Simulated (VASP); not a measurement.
Here is a VASP 6.6.1 calculation.

File INCAR:

```
SYSTEM = InSe
PREC = Accurate
ENCUT = 520
EDIFF = 1E-6
ISMEAR = 0
SIGMA = 0.02
LREAL = .FALSE.
LASPH = .TRUE.
NELM = 80
ALGO = Normal
ISIF = 2
LWAVE = .FALSE.
LCHARG = .FALSE.
GGA = PE
NBANDS = 27
```

The input KPOINTS:

```
regular mesh
0
G
  8 8 8
  0 0 0
```

File POSCAR:

```
InSe
1.0
    2.0000000000      1.1547005384      8.4400000000
   -2.0000000000      1.1547005384      8.4400000000
    0.0000000000     -2.3094010768      8.4400000000
In Se
2 2
Direct
    0.8886000000      0.8886000000      0.8886000000
    0.0000000000      0.0000000000      0.0000000000
    0.1719000000      0.1719000000      0.1719000000
    0.3835000000      0.3835000000      0.3835000000
```

Potentials or basis: VASP PAW PBE potentials, release 64 (In_d, Se).

Command:

```console
$ cat potpaw_PBE.64/In_d/POTCAR potpaw_PBE.64/Se/POTCAR > POTCAR
$ mpirun -np 1 vasp_std > vasp.out
```

Q: Predict the band gap on the k mesh.

A: 0.43 eV.

Q: What does it give for the largest force?

A: 0.381 eV/Å.

Q: What does it give for the pressure?

A: 2.8 GPa.

Forces in eV/Å, atoms in the order of the input:
```
In   0.000  0.000  0.381
In   0.000  0.000 -0.365
Se   0.000  0.000 -0.274
Se   0.000  0.000  0.258
```

Caveat: spin-orbit coupling is left out, which moves the levels of the heavy elements. A hybrid or GW would open this gap; PBE tends to underestimate it.

Time and hardware: the PBE single point behind this (4 atoms in its input) took 10 min of wall time on one MPI rank of Intel Xeon 6975P-C (Granite Rapids). The host was shared with other jobs.
